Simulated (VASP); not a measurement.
A run of VASP 6.6.1:

Contents of INCAR:

```
SYSTEM = FeBrO
PREC = Accurate ; ENCUT = 520
EDIFF = 1E-7 ; ISMEAR = -1
SIGMA = 0.1 ; LREAL = .False.
LASPH = .True. ; NELM = 150
ALGO = Normal ; ISIF = 2
LWAVE = .False. ; LCHARG = .False.
ISPIN = 2 ; MAGMOM = 4 4 0 0 0 0
LORBIT = 11 ; LMAXMIX = 4
LDAU = .True. ; LDAUTYPE = 2
LDAUL = 2 -1 -1 ; LDAUU = 5.3 0 0
LDAUJ = 0 0 0 ; LDAUPRINT = 1
GGA = PE ; NBANDS = 34
```

File KPOINTS:

```
Automatic mesh
0
Gamma
  6 6 3
  0 0 0
```

POSCAR

```
FeBrO
1.0
    3.3910107500      0.0000000000      0.0000000000
    0.0000000000      3.8534210800      0.0000000000
    0.0000000000      0.0000000000      7.8609795900
Fe Br O
2 2 2
Direct
    0.5000000000      0.0000000000      0.0970000000
    0.0000000000      0.5000000000      0.9030000000
    0.0000000000      0.0000000000      0.3050000000
    0.5000000000      0.5000000000      0.6950000000
    0.0000000000      0.0000000000      0.9170000000
    0.5000000000      0.5000000000      0.0830000000
```

Potentials or basis: VASP PAW PBE potentials, release 64 (Fe, Br, O).

The run is started by

```bash
$ cat potpaw_PBE.64/Fe/POTCAR potpaw_PBE.64/Br/POTCAR potpaw_PBE.64/O/POTCAR > POTCAR
$ mpirun -np 1 vasp_std > vasp.out
```

Hardware: 1 thread of Intel(R) Xeon(R) 6975P-C (Granite Rapids), on a shared host.

Task: How long does it take, and how much memory?

Result: It took 2.7 min on 1 thread of Intel(R) Xeon(R) 6975P-C (Granite Rapids), on a shared host, peak memory 0.35 GiB. Counts: scf iterations 20, k points 32.
